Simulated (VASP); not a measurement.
Here is a VASP 6.6.1 calculation.

POSCAR

```
HfS2
1.0
    3.5939929989      0.0000000000      0.0000000000
   -1.7969964994      3.1124892381      0.0000000000
    0.0000000000      0.0000000000      5.9077499414
Hf S
1 2
Direct
    0.0000000000      0.0000000000      0.0000000000
    0.3333333333      0.6666666667      0.2461223942
    0.6666666667      0.3333333333      0.7538776058
```

File INCAR.step1:

```
SYSTEM = HfS2
PREC = Accurate
ENCUT = 550
ISMEAR = -1
SIGMA = 0.02
LREAL = .False.
LASPH = .True.
NELM = 200
LNONCOLLINEAR = .True.
MAGMOM = 0 0 0 0 0 0 0 0 0
LSORBIT = .True.
GGA_COMPAT = .False.
LMAXMIX = 4
NBANDS = 35
GGA = PE
ALGO = Normal
EDIFF = 1E-5
LWAVE = .True.
LCHARG = .False.
```

The input INCAR.step2:

```
SYSTEM = HfS2
PREC = Accurate
ENCUT = 550
EDIFF = 1E-6
ISMEAR = -1
SIGMA = 0.02
LREAL = .False.
LASPH = .True.
NELM = 200
ALGO = Normal
ISIF = 2
LWAVE = .False.
LCHARG = .False.
LNONCOLLINEAR = .True.
MAGMOM = 0 0 0 0 0 0 0 0 0
LORBIT = 11
LSORBIT = .True.
GGA_COMPAT = .False.
LORBMOM = .True.
LMAXMIX = 4
METAGGA = R2SCAN
LMIXTAU = .True.
NBANDS = 35
ISTART = 1
```

KPOINTS

```
Automatic mesh
0
Gamma
  12 12 4
  0 0 0
```

Potentials or basis: VASP PAW PBE potentials, release 64 (Hf_pv, S).

Launch:

```console
$ cat potpaw_PBE.64/Hf_pv/POTCAR potpaw_PBE.64/S/POTCAR > POTCAR
$ cp INCAR.step1 INCAR
$ mpirun -np 1 vasp_ncl > vasp.out
$ cp INCAR.step2 INCAR
$ mpirun -np 1 vasp_ncl > vasp.out
```

Predict the largest force.

0.120 eV/Å.

Predict the net moment.

0.00 μB per cell.

Predict the pressure.

1.5 GPa.

Forces on the atoms (eV/Å):
```
Hf   0.000  0.000  0.000
S    0.000  0.000 -0.120
S    0.000  0.000  0.120
```

Caveat: the cell differs from its parent crystal (epitaxial xy strain -1.0%); the PAW data sets were made with another functional, which shifts forces and pressure a little.

Time and hardware: the r2SCAN single point with spin-orbit coupling behind this (3 atoms in its input) needed 39 min on one MPI rank of virtual AMD Turin. The host was shared, so the time is rough.
